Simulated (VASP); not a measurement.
Write the native input for VASP 6.6.1 that does the following.

| Quantity | Value |
| --- | --- |
| Task | electric field gradients |
| Functional | PBE |
| Potentials or basis | VASP PAW PBE potentials, release 64 (Tc_pv) |
| Cutoff | 400 eV |
| k mesh | 14 × 14 × 8 |
| Occupations | fermi-dirac, width 0.08 eV |
| Spin | no spin polarisation |
| Dipole correction | no |
| Further INCAR settings | ALGO = Normal; EDIFF = 1e-08; NBANDS = 20 |

The structure of Tc lies in POSCAR:

```
Tc
1.0
    2.7365804042      0.0000000000      0.0000000000
   -1.3682902021      2.3699481495      0.0000000000
    0.0000000000      0.0000000000      4.3949028000
Tc
2
Direct
    0.3333333333      0.6666666667      0.2500000000
    0.6666666667      0.3333333333      0.7500000000
```

The input as run:

INCAR

```
SYSTEM = Tc
PREC = Accurate
ENCUT = 400
EDIFF = 1E-8
ISMEAR = -1
SIGMA = 0.08
LREAL = .False.
LASPH = .True.
NELM = 120
ALGO = Normal
ISIF = 2
LWAVE = .False.
LCHARG = .False.
GGA = PE
LEFG = .True.
NBANDS = 20
GGA_COMPAT = .False.
```

KPOINTS

```
Automatic mesh
0
Gamma
  14 14 8
  0 0 0
```

Potentials or basis: VASP PAW PBE potentials, release 64 (Tc_pv).

The run is started by

```sh
$ cat potpaw_PBE.64/Tc_pv/POTCAR > POTCAR
$ mpirun -np 1 vasp_std > vasp.out
```

It gave:

```json
{
 "Pressure": "2.3 GPa",
 "Band gap on the k mesh": "zero (bands 13 and 14 overlap by 3.37 eV)",
 "Largest electric field gradient by atom": "Tc -17.3 V/Å²"
}
```

Caveat: without QUAD_EFG the Cq values of the log hold for a quadrupole moment of 1 mb, not for the nuclei.

It used 46 s of CPU time on 1 thread of Intel Xeon 8481C, on a shared host.
